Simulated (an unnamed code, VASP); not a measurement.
**SiW3 in VASP and in the unnamed code**

INCAR

```
PREC = Accurate
ENCUT = 520
EDIFF = 1E-7
ISMEAR = 0
SIGMA = 0.15
LREAL = False
LASPH = True
NELM = 60
ALGO = Fast
ISIF = 2
LWAVE = False
LCHARG = True
GGA = PS
LELF = True
LVHAR = True
NBANDS = 31
```

File KPOINTS:

```
Automatic mesh
0
Gamma
  14 14 14
```

File POSCAR:

```
SiW3
1.0
   -2.5771952861      2.5900812625      2.5900812625
    2.5771952861     -2.5643093097      2.5643093097
    2.5771952861      2.5643093097     -2.5643093097
Si W
1 3
Direct
    0.0000000000      0.0000000000      0.0000000000
    0.5000000000      0.5000000000      0.0000000000
    0.5000000000      0.0000000000      0.5000000000
    0.0000000000      0.5000000000      0.5000000000
```

Input for the unnamed code:

```yaml
crystal:
  lattice:
    - [-2.5771952861, 2.5900812625, 2.5900812625]
    - [2.5771952861, -2.5643093097, 2.5643093097]
    - [2.5771952861, 2.5643093097, -2.5643093097]
  atoms:
    - { symbol: Si, position: [0.0, 0.0, 0.0] }
    - { symbol: W, position: [0.5, 0.5, 0.0] }
    - { symbol: W, position: [0.5, 0.0, 0.5] }
    - { symbol: W, position: [0.0, 0.5, 0.5] }
basis:
  ecutwfc: 420
kpoints:
  mp_grid: { grid: [14, 14, 14] }
hamiltonian:
  xc: pbesol
scf:
  occupations: { method: gaussian, width: 0.15 }
output:
  forces: true
  stress: true
  eigenvalues: true
```

Change from the starting cell: strain +0.0100 x Voigt [0, 0, 0, 1, 0, 0], atoms carried along.

Alike in both runs: task single point; functional PBEsol; k mesh 14 × 14 × 14; occupations gaussian, width 0.15 eV; no spin polarisation.

|  | VASP | unnamed code |
| --- | --- | --- |
| version | VASP 6.6.1 | unnamed code |
| potentials or method | VASP PAW PBE potentials, release 64 (Si, W_sv) | scalar-relativistic, plane waves, PAW |
| plane-wave cutoff (eV) | 520 | 420 |
| valence electrons in the cell | 46 | 46 |

The unnamed code gave:

* gap on the k mesh at the Fermi level (eV): none
* pressure (GPa): 0.0
* traceless stress, the component that is largest in VASP (GPa): 1.02

Question: What did VASP give for the same quantities?

Answer: gap on the k mesh at the Fermi level (eV): none; pressure (GPa): 0.5; traceless stress, the component that is largest in VASP (GPa): 1.02.

VASP's potentials were made for PBE, not for PBEsol. A gap of «none» marks a metal or a gap that the smearing closes.

Neither program's run includes spin-orbit coupling.

Time and hardware:

|  | VASP | unnamed code |
| --- | --- | --- |
| wall time | not given | 54 s |
| run on | 1 core | 1 thread |
| processor | AMD EPYC 7R13 (Zen 3) | Intel Xeon Platinum 8259CL (Skylake/Cascade Lake) |
| launch command | `mpirun -np 1 vasp_std > vasp.out` | `dft run input.yaml --threads 1 --pin off --max-ram 2560MiB --backend cpu --events-out ev --progress --plain --runs-dir out` |

Each run was timed once on a shared host, so it is rough. A run may also have computed things that aren't shown. The unnamed code was a development build. These times show the scale of the cost.
